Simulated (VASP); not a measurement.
# TePdSe in VASP: notebook, part 2 of 2

VASP 6.6.1.

### 4 Single point, PBEsol

INCAR

```
ALGO = Normal
DIPOL = 0.5 0.5 0.296
EDIFF = 1E-7
ENCUT = 520
GGA = PS
IDIPOL = 3
ISIF = 2
ISMEAR = 1
LASPH = True
LCHARG = True
LDIPOL = True
LELF = True
LREAL = False
LVACPOTAV = True
LVHAR = True
LWAVE = False
NBANDS = 18
NELM = 100
PREC = Accurate
SIGMA = 0.0591
```

KPOINTS

```
k-points
0
Gamma
  6 6 1
```

POSCAR

```
TePdSe
1.0
    3.8429870196      0.0000000000      0.0000000000
   -1.9214935098      3.3281243854      0.0000000000
    0.0000000000      0.0000000000     30.3684122128
Pd Se Te
1 1 1
Direct
    0.0000000000      0.0000000000      0.2978295464
    0.3333333333      0.6666666667      0.3402734781
    0.6666666667      0.3333333333      0.2509786902
```

Potentials or basis: VASP PAW PBE potentials, release 64 (Pd, Se, Te).

The run is started by

```sh
> cat potpaw_PBE.64/Pd/POTCAR potpaw_PBE.64/Se/POTCAR potpaw_PBE.64/Te/POTCAR > POTCAR
> mpirun -np 1 vasp_std > vasp.out
```

OUTCAR:

```text
EDIFF = 1E-7
   ENCUT = 520
   GGA = PS
   ISIF = 2
   ISMEAR = 1
   LASPH = True
   LREAL = False
   NELM = 100
   PREC = Accurate

 ion  position               nearest neighbor table
   1  0.000  0.000  0.298-   2 2.57   2 2.57   2 2.57   3 2.64   3 2.64   3 2.64
   2  0.333  0.667  0.340-   1 2.57   1 2.57   1 2.57
   3  0.667  0.333  0.251-   1 2.64   1 2.64   1 2.64

  LATTYP: Found a hexagonal cell.
 ALAT       =     3.8429870196
 C/A-ratio  =     7.9022937257

  Lattice vectors:

 A1 = (   3.8429870196,   0.0000000000,   0.0000000000)
 A2 = (  -1.9214935098,   3.3281243854,   0.0000000000)
 A3 = (   0.0000000000,   0.0000000000,  30.3684122128)

Analysis of symmetry for initial positions (statically):
=====================================================================
 Subroutine PRICEL returns:
 Original cell was already a primitive cell.

 Routine SETGRP: Setting up the symmetry group for a
 hexagonal supercell.

 Subroutine GETGRP returns: Found  6 space group operations
 (whereof  6 operations were pure point group operations)
 out of a pool of 24 trial point group operations.

The static configuration has the point symmetry C_3v.

Analysis of symmetry for dynamics (positions and initial velocities):
=====================================================================
 Subroutine PRICEL returns:
 Original cell was already a primitive cell.

 Routine SETGRP: Setting up the symmetry group for a
 hexagonal supercell.

 Subroutine GETGRP returns: Found  6 space group operations
 (whereof  6 operations were pure point group operations)
 out of a pool of 24 trial point group operations.

The dynamic configuration has the point symmetry C_3v.

 Subroutine INISYM returns: Found  6 space group operations
 (whereof  6 operations are pure point group operations),
 and found     1 'primitive' translations

----------------------------------------------------------------------------------------

                                     Primitive cell
[... 98 lines left out ...]
  Thomas-Fermi vector in A             =   1.690752
   LORBIT       =      0    0 simple, 1 ext, 2 COOP (PROOUT), +10 PAW based schemes
   GGA     = PS    functional components
   LHFCALC =     F    Hartree Fock is set to
   AEXX    =    0.0000 exact exchange contribution
   IVDW    =     0    specifies the selected vdW correction
   LEPSILON=     F    determine dielectric tensor
   LRPA    =     F    only Hartree local field effects (RPA)
 non-spin polarized calculation
 Methfessel and Paxton  Order N= 1 SIGMA  =   0.06
  energy-cutoff  :      520.00
  volume of cell :      388.41
 maximum number of plane-waves:     10515
 NGX is ok and might be reduce to    30
   NGX = 15   NGY = 15   NGZ =113

 number of electron      21.9999999 magnetization

 dipolmoment           0.000000      0.000000      0.054887 electrons x Angstroem

 Free energy of the ion-electron system (eV)
  ---------------------------------------------------
  ext. energy  EPLUGINS =         0.00000000
  ---------------------------------------------------
  free energy    TOTEN  =       -13.94114086 eV

  energy without entropy =      -13.94133122  energy(sigma->0) =      -13.94120431

 E-fermi :  -2.9740     XC(G=0):  -2.2735

 val. band max:       -3.0237411074   @ k =   0.0000   0.0000   0.0000
 cond. band min:      -2.5928208269   @ k =   0.3333   0.3333   0.0000
 fundamental gap:      0.4309202805
 Fermi energy:        -2.9739858988

 k-point     1 :       0.0000    0.0000    0.0000
  band No.  band energies     occupation
      1     -16.4636      2.00000
      2     -14.6313      2.00000
      3      -8.0622      2.00000
      4      -8.0167      2.00000
      5      -8.0167      2.00000
      6      -6.3987      2.00000
[... 124 lines left out ...]
      5      -7.7789      2.00000
      6      -6.7858      2.00000
[... 10 lines left out ...]
     17       5.0490      0.00000
     18       5.3883      0.00000

------------------------ aborting loop because EDIFF is reached ----------------------------------------

  FORCE on cell =-STRESS in cart. coord.  units (eV):
  Direction    XX          YY          ZZ          XY          YZ          ZX
  --------------------------------------------------------------------------------------
  -------------------------------------------------------------------------------------
  Total       -0.9341611     -0.9341611     -0.9615833      0.0000000      0.0000000      0.0000000
  in kB       -3.8533797     -3.8533797     -3.9664952      0.0000000      0.0000000      0.0000000
  external PRESSURE =      -3.8910849 kB  Pullay stress =       0.0000000 kB

 VOLUME and BASIS-vectors are now :
 -----------------------------------------------------------------------------
  energy-cutoff  :      520.00
  volume of cell :      388.41
      direct lattice vectors                 reciprocal lattice vectors
     3.842987020  0.000000000  0.000000000     0.260214254  0.150234770  0.000000000
    -1.921493510  3.328124385  0.000000000     0.000000000  0.300469539  0.000000000
     0.000000000  0.000000000 30.368412213     0.000000000  0.000000000  0.032928952

 POSITION                                       TOTAL-FORCE (eV/Angst)
 -----------------------------------------------------------------------------------
      0.00000      0.00000      9.04461         0.000000     -0.000000      0.027686
     -0.00000      2.21875     10.33357         0.000000     -0.000000     -0.365247
      1.92149      1.10937      7.62182        -0.000000      0.000000      0.337561
 -----------------------------------------------------------------------------------
    total drift:                                0.000000      0.000000     -0.000439

  FREE ENERGIE OF THE ION-ELECTRON SYSTEM (eV)
  ---------------------------------------------------
  free  energy   TOTEN  =       -13.9411408564 eV

  energy  without entropy=      -13.9413312210  energy(sigma->0) =      -13.94120431

 vacuum level on the upper side and lower side of the slab         2.424         1.648
```

OSZICAR:

```text
N       E                     dE             d eps       ncg     rms          rms(c)
DAV:   1     0.165747835509E+03    0.16575E+03   -0.68192E+03   252   0.854E+02
DAV:   2     0.350796418810E+01   -0.16224E+03   -0.15205E+03   372   0.149E+02
DAV:   3    -0.142952976716E+02   -0.17803E+02   -0.17634E+02   294   0.619E+01
[... 18 lines left out ...]
DAV:  22    -0.139411390086E+02   -0.11034E-05   -0.19519E-08   276   0.433E-04    0.168E-04
DAV:  23    -0.139411401486E+02   -0.11400E-05   -0.18253E-08   240   0.358E-04    0.656E-05
DAV:  24    -0.139411405148E+02   -0.36617E-06   -0.22369E-09   252   0.124E-04    0.483E-05
DAV:  25    -0.139411407802E+02   -0.26542E-06   -0.17170E-09   240   0.936E-05    0.388E-05
DAV:  26    -0.139411408564E+02   -0.76200E-07    0.35010E-10   252   0.464E-05
   1 F= -.13941141E+02 E0= -.13941204E+02  d E =0.190365E-03
```

stdout:

```text
POSCAR found type information on POSCAR PdSeTe
 POSCAR found :  3 types and       3 ions
 scaLAPACK will be used
 -----------------------------------------------------------------------------
|                                                                             |
[... 23 lines left out ...]
|     field-free region was found. Please increase the size of  your cell     |
|     in the dimension of the dipole correction to obtain accurate            |
|     workfunction values.                                                    |
|                                                                             |
 -----------------------------------------------------------------------------
```

It took 2.6 min on 1 thread of AMD EPYC 7R43 (Zen 3), shared host; peak memory 0.49 GiB.

Results:

| Quantity | Value |
| --- | --- |
| Free energy | -13.9411 eV |
| Largest force | 0.365 eV/Å |
| Band gap on the k mesh | 0.43 eV, indirect (least direct gap 1.00 eV) |

Forces on the atoms (eV/Å):
```
Pd   0.000  0.000  0.028
Se   0.000  0.000 -0.365
Te   0.000  0.000  0.338
```

Levels at points of the mesh, in eV from the valence-band top:
| k point | band 9 | band 10 | band 11 | band 12 | band 13 | band 14 |
| --- | --- | --- | --- | --- | --- | --- |
| (0.00, 0.00, 0.00) | -0.72 | 0.00 | 0.00 | 2.01 | 2.01 | 3.95 |
| (0.50, 0.00, 0.00) | -2.48 | -1.92 | -1.62 | 1.27 | 1.69 | 4.15 |

Caveat: the PAW data sets were made with another functional, which shifts forces and pressure a little; spin-orbit coupling is left out, which moves the levels of the heavy elements.

### 5 Single point, PBEsol

INCAR

```
PREC = Accurate
ENCUT = 520
EDIFF = 1E-7
ISMEAR = 0
SIGMA = 0.01
LREAL = False
LASPH = True
NELM = 80
ALGO = Normal
ISIF = 2
LWAVE = False
LCHARG = True
LDIPOL = True
IDIPOL = 3
DIPOL = 0.5 0.5 0.296
GGA = PS
LELF = True
LVHAR = True
LVACPOTAV = True
NBANDS = 18
```

KPOINTS

```
Automatic mesh
0
Gamma
  6 6 1
```

POSCAR is that of step 4.

The run is started by

```sh
> cat potpaw_PBE.64/Pd/POTCAR potpaw_PBE.64/Se/POTCAR potpaw_PBE.64/Te/POTCAR > POTCAR
> mpirun -np 1 vasp_std > vasp.out
```

It took 2.5 min on 1 thread of AMD EPYC 7R43 (Zen 3), shared host; peak memory 0.49 GiB.

The run converged. Its results:

```yaml
Free_energy: -13.9413 eV
Largest_force: 0.365 eV/Å
Band_gap_on_the_k_mesh: 0.43 eV, indirect (least direct gap 1.00 eV)
```

Forces on the atoms (eV/Å):
```
Pd   0.000  0.000  0.028
Se   0.000  0.000 -0.365
Te   0.000  0.000  0.338
```

Levels at points of the mesh, in eV from the valence-band top:
```csv
k point,band 7,band 8,band 9,band 10,band 11,band 12,band 13,band 14,band 15,band 16
"(0.00, 0.00, 0.00)",-3.38,-1.89,-0.72,0.00,0.00,2.01,2.01,3.95,4.75,4.94
"(0.50, 0.00, 0.00)",-3.05,-3.00,-2.48,-1.92,-1.62,1.27,1.69,4.15,5.35,6.51
```

Caveat: the PAW data sets were made with another functional, which shifts forces and pressure a little; spin-orbit coupling is left out, which moves the levels of the heavy elements.

### 6 Summary

```tsv
k mesh	smearing	gap on the mesh (eV)	largest force (eV/Å)
3 × 3 × 1	gaussian 0.01 eV	0.39	0.44
6 × 6 × 1	gaussian 0.01 eV	0.43	0.37
6 × 6 × 1	methfessel-paxton 0.0591 eV	0.43	0.37
```

Alike in all rows: task single point; level PBEsol; potentials or basis VASP PAW PBE potentials, release 64 (Pd, Se, Te); no spin polarisation; cell as given; cutoff (eV) 520.

Caveats: some runs use coarse meshes; the PAW data sets were made with another functional, which shifts forces and pressure a little; spin-orbit coupling is left out, which moves the levels of the heavy elements.

Total energies depend on the potentials used, so only differences within one code and one set of settings carry meaning.
